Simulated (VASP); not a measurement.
Input of a VASP 6.6.1 run:

Contents of INCAR:

```
SYSTEM = Si2Ni
PREC = Accurate
ENCUT = 600
EDIFF = 1E-6
ISMEAR = -4
SIGMA = 0.15
LREAL = .False.
LASPH = .True.
NELM = 200
ALGO = Normal
ISIF = 2
LWAVE = .False.
LCHARG = .False.
LMAXMIX = 4
LDAU = .True.
LDAUTYPE = 2
LDAUL = -1 2
LDAUU = 0 5
LDAUJ = 0 0
LDAUPRINT = 1
GGA = PE
NBANDS = 16
GGA_COMPAT = .False.
```

File KPOINTS:

```
Automatic mesh
0
Gamma
  16 16 16
  0 0 0
```

The input POSCAR:

```
Si2Ni
1.0
    0.0000000000      2.6417105182      2.7642640990
    2.6417105182      0.0000000000      2.7642640990
    2.6417105182      2.6417105182      0.0000000000
Si Ni
2 1
Direct
    0.2500000000      0.2500000000      0.2500000000
    0.7500000000      0.7500000000      0.7500000000
    0.0000000000      0.0000000000      0.0000000000
```

Potentials or basis: VASP PAW PBE potentials, release 64 (Si, Ni).

Launch:

```console
$ cat potpaw_PBE.64/Si/POTCAR potpaw_PBE.64/Ni/POTCAR > POTCAR
$ mpirun -np 1 vasp_std > vasp.out
```

Task: What does it give for the pressure?

Result: 2.0 GPa.

Task: Predict the band gap on the k mesh.

Result: Zero (bands 9 and 10 overlap by 2.37 eV).

Eigenvalues of the final occupation matrices:
| site | spin | trace | eigenvalues |
| --- | --- | --- | --- |
| site 3 d | 1 | 4.39 | 0.86 0.86 0.86 0.91 0.91 |
| site 3 d | 2 | 4.39 | 0.86 0.86 0.86 0.91 0.91 |

Caveat: U without spin polarisation on a metal has little footing; the U is typed as a test and isn't derived for this compound; tetrahedron occupations give inexact forces and stress in metals. Spin polarisation is off, so any magnetic state and its effect on volume and gap are missing.

Cost: the PBE+U single point behind this (3 atoms in its input) took 3.9 min of wall time on one MPI rank of virtual AMD Turin. The host was shared with other jobs.
